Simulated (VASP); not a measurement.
Wanted: the native input for a VASP 6.6.1 run.

```
Task                   : single point
Functional             : PBE
Potentials or basis    : VASP PAW PBE potentials, release 64 (Sc_sv, Si, S)
Cutoff                 : 500 eV
k mesh                 : 6 × 6 × 2
Occupations            : gaussian, width 0.1 eV
Spin                   : collinear spin
Starting moments       : [1.0, 1.0, 0.0, 0.0] μB
Dipole correction      : no
Further INCAR settings : ALGO = Normal; EDIFF = 1e-06; NBANDS = 28
```

The structure of Sc2SiS lies in POSCAR:

```
Sc2SiS
1.0
    3.4104768284      0.0000000000      0.0000000000
    0.0000000000      3.4104768284      0.0000000000
    0.0000000000      0.0000000000      7.8824991695
Sc Si S
2 1 1
Direct
    0.5000000000      0.5000000000      0.8048323678
    0.5000000000      0.5000000000      0.1951676322
    0.0000000000      0.0000000000      0.5000000000
    0.5000000000      0.5000000000      0.5000000000
```

The cell was generated, and may not be a known phase.

The input as run:

INCAR

```
SYSTEM = Sc2SiS
PREC = Accurate
ENCUT = 500
EDIFF = 1E-6
ISMEAR = 0
SIGMA = 0.1
LREAL = .False.
LASPH = .True.
NELM = 200
ALGO = Normal
ISIF = 2
LWAVE = .False.
LCHARG = .False.
ISPIN = 2
MAGMOM = 1 1 0 0
LORBIT = 11
LMAXMIX = 4
GGA = PE
NBANDS = 28
GGA_COMPAT = .False.
```

KPOINTS

```
regular mesh
0
Gamma
  6 6 2
  0 0 0
```

Potentials or basis: VASP PAW PBE potentials, release 64 (Sc_sv, Si, S).

Run with:

```console
$ cat potpaw_PBE.64/Sc_sv/POTCAR potpaw_PBE.64/Si/POTCAR potpaw_PBE.64/S/POTCAR > POTCAR
$ mpirun -np 1 vasp_std > vasp.out
```

Results of the run:

```json
{
 "Pressure": "0.6 GPa",
 "Largest force": "0.020 eV/Å",
 "Net moment": "1.39 μB per cell",
 "Site moments": "Sc +0.43; Si -0.00; S -0.00 μB",
 "Valence electrons inside the program's atomic spheres": "Sc 9.36; Si 1.55; S 3.75"
}
```

Caveat: the k points lie up to 0.40 Å⁻¹ apart.

Run time: 4.2 min on 1 thread of Intel Xeon 8481C, with other jobs on the host, peak memory 0.28 GiB.
